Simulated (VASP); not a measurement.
Set up this calculation in VASP 6.6.1, as the native input.

| Item | Value |
| --- | --- |
| Task | single point |
| Functional | PBE |
| Potentials or basis | VASP PAW PBE potentials, release 64 (Dy_3, Ga_d, S), 4f in core |
| Cutoff | 500 eV |
| k mesh | 4 × 2 × 4 |
| Occupations | gaussian, width 0.2 eV |
| Spin | no spin polarisation |
| Dipole correction | no |
| Further INCAR settings | ALGO = Normal; EDIFF = 1e-06; NBANDS = 35 |

The structure of Dy3GaS2 lies in POSCAR:

```
Dy3GaS2
1.0
    5.0628984229      0.0000000000     -0.4680940541
    0.0000000000      6.2713207194      0.0000000000
   -2.9460515419      0.0000000000      5.0500234477
Dy Ga S
3 1 2
Direct
    0.5000000000      0.5000000000      0.0000000000
    0.5000000000      0.7560111086      0.5000000000
    0.5000000000      0.2439888914      0.5000000000
    0.5000000000      0.0000000000      0.0000000000
    0.0000000000      0.0000000000      0.5000000000
    0.0000000000      0.5000000000      0.0000000000
```

The cell was generated, and may not be a known phase.

These files were run (other wordings do the same):

INCAR

```
ALGO = Normal
EDIFF = 1E-6
ENCUT = 500
GGA = PE
GGA_COMPAT = F
ISIF = 2
ISMEAR = 0
LASPH = T
LCHARG = T
LELF = T
LMAXMIX = 6
LREAL = F
LVHAR = T
LWAVE = F
NBANDS = 35
NELM = 200
PREC = Accurate
SIGMA = 0.2
```

KPOINTS

```
k-points
0
Gamma
  4 2 4
```

Potentials or basis: VASP PAW PBE potentials, release 64 (Dy_3, Ga_d, S), 4f in core.

The run is started by

```sh
$ cat potpaw_PBE.64/Dy_3/POTCAR potpaw_PBE.64/Ga_d/POTCAR potpaw_PBE.64/S/POTCAR > POTCAR
$ mpirun -np 1 vasp_std > vasp.out
```

Results of the run:

```yaml
Pressure: 0.3 GPa
Largest_force: 0.004 eV/Å
Band_gap_on_the_k_mesh: zero (bands 26 and 27 overlap by 0.67 eV)
```

Caveat: the k points lie up to 0.50 Å⁻¹ apart, too coarse for converged energies and pressures of a metal; spin-orbit coupling is left out, which moves the levels of the heavy elements; the 4f electrons are frozen in the core, so they carry no moment and show no levels; the run has no spin polarisation.

It took 70 s on 1 thread of AMD EPYC 9R45 96-Core Processor (Zen 5), on a shared host, peak memory 0.31 GiB.
